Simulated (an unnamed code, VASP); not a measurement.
**Two plane-wave programs on Ti**

```
CELL_PARAMETERS angstrom
0.00000 2.00053 2.00053
2.00053 0.00000 2.00053
2.00053 2.00053 0.00000
ATOMIC_POSITIONS crystal
Ti 0.00000 0.00000 0.00000
```

Alike in both runs: task single point; functional LDA; k mesh 22 × 22 × 22; occupations gaussian, width 0.15 eV; no spin polarisation.

```csv
,VASP,unnamed code
version,VASP 6.6.1,unnamed code
potentials or method,"VASP PAW LDA potentials, release 64 (Ti_sv), cutoff 520 eV","scalar-relativistic, plane waves, PAW"
valence electrons in the cell,12,12
```

```csv
,VASP,unnamed code,unnamed code less VASP
gap on the k mesh at the Fermi level (eV),none,none,-
pressure (GPa),0.0,0.1,+0.14
```

LDA's correlation is that of Perdew and Zunger in VASP and of Perdew and Wang (1992) in the unnamed code. A gap of «none» marks a metal or a gap that the smearing closes.

Cost of the runs:

|  | VASP | unnamed code |
| --- | --- | --- |
| wall time | not given | 1.9 s |
| run on | 1 core | 1 thread |
| processor | Intel Xeon 8259CL | AMD EPYC 9R45 (Zen 5) |
| launch command | `mpirun -np 1 vasp_std > vasp.out` | `dft run input.yaml --threads 1 --pin off --max-ram 2048MiB --backend cpu --events-out ev --progress --plain --runs-dir out` |

Each time is that of a single run on a host shared with other jobs, which can slow it. A time includes anything else that the run computed. The unnamed code was a development build. These times show the scale of the cost.
